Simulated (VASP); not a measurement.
Crystal: Hf3TiN3.

```xyz
7
Lattice="4.8221 0.0000 0.0000 0.0000 4.8221 0.0000 0.0000 0.0000 4.8221" Properties=species:S:1:pos:R:3 pbc="T T T"
Hf    0.0000    2.4111    2.4111
Hf    2.4111    0.0000    2.4111
Hf    2.4111    2.4111    0.0000
Ti    2.4111    2.4111    2.4111
N     0.0000    0.0000    2.4111
N     2.4111    0.0000    0.0000
N     0.0000    2.4111    0.0000
```

The cell was generated, and may not be a known phase.

- Program: VASP 6.6.1
- Task: relaxation of cell and atoms
- Functional: PBE
- Potentials or basis: VASP PAW PBE potentials, release 64 (Hf_pv, Ti_sv, N)
- Cutoff: 600 eV
- k mesh: 4 × 4 × 4
- Occupations: gaussian, width 0.2 eV
- Spin: collinear spin
- Starting moments: [0.0, 0.0, 0.0, 1.0, 0.0, 0.0, 0.0] μB

At the start: pressure -6.0 GPa; volume 16.02 Å³/atom.

Where does the relaxation end?

Over 3 steps the energy falls by 14.3 meV/atom and the volume is 15.30 Å³/atom (-4.5 %); space group Pm-3m (No. 221, to 0.1 Å) before and after; moment 0.00 μB per cell.

Step by step:
```csv
step,energy change (eV),largest force (eV/Å),pressure (GPa),volume (Å³)
1,0.0000,0.0000,-6.03,112.13
2,-0.0119,0.0000,6.66,102.62
3,-0.1001,0.0000,-0.05,107.07
```

Final structure:
```cif
data_structure
_symmetry_space_group_name_H-M 'P 1'
_symmetry_Int_Tables_number 1
_cell_length_a 4.7484
_cell_length_b 4.7484
_cell_length_c 4.7484
_cell_angle_alpha 90.000
_cell_angle_beta 90.000
_cell_angle_gamma 90.000
_cell_volume 107.07
loop_
_atom_site_label
_atom_site_type_symbol
_atom_site_fract_x
_atom_site_fract_y
_atom_site_fract_z
_atom_site_occupancy
Hf1 Hf 0.00000 0.50000 0.50000 1
Hf2 Hf 0.50000 0.00000 0.50000 1
Hf3 Hf 0.50000 0.50000 0.00000 1
Ti1 Ti 0.50000 0.50000 0.50000 1
N1 N 0.00000 0.00000 0.50000 1
N2 N 0.50000 0.00000 0.00000 1
N3 N 0.00000 0.50000 0.00000 1
```

The PBE cell relaxation behind this (7 atoms in its input) took 5.1 min of wall time on one MPI rank of virtual AMD Turin. Launch command: `mpirun -np 1 vasp_std > vasp.out`. The host was shared with other jobs, which can slow a run.
